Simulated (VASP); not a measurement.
Input of a VASP 6.6.1 run:

The input INCAR:

```
  PREC = Accurate
  ENCUT = 400
  EDIFF = 1E-6
  ISMEAR = 0
  SIGMA = 0.02
  LREAL = False
  LASPH = True
  NELM = 120
  ALGO = Normal
  ISIF = 2
  LWAVE = False
  LCHARG = False
  LDIPOL = True
  IDIPOL = 3
  DIPOL = 0.5 0.5 0.500
  GGA = PE
  IVDW = 12
  NBANDS = 18
  GGA_COMPAT = False
  NELMDL = -8
```

The input KPOINTS:

```
Automatic mesh
0
Gamma
  9 9 1
```

The input POSCAR:

```
Te2Pt
1.0
    3.9737191015      0.0000000000      0.0000000000
   -1.9868595508      3.4413416894      0.0000000000
    0.0000000000      0.0000000000     32.0000000000
Pt Te
1 2
Direct
    0.0000000000      0.0000000000      0.5000000000
    0.3333333333      0.6666666667      0.5440039877
    0.6666666667      0.3333333333      0.4559960123
```

Potentials or basis: VASP PAW PBE potentials, release 64 (Pt, Te).

The run is started by

```bash
$ cat potpaw_PBE.64/Pt/POTCAR potpaw_PBE.64/Te/POTCAR > POTCAR
$ mpirun -np 1 vasp_std > vasp.out
```

(1) Predict the largest force.

(2) Estimate the dispersion energy per atom.

Answers

(1) 0.020 eV/Å.

(2) -0.346 eV.

The PBE+D3(BJ) single point behind this (3 atoms in its input) took 2.1 min of wall time on one MPI rank of Intel Xeon 8481C. The host was shared, so the time is rough.
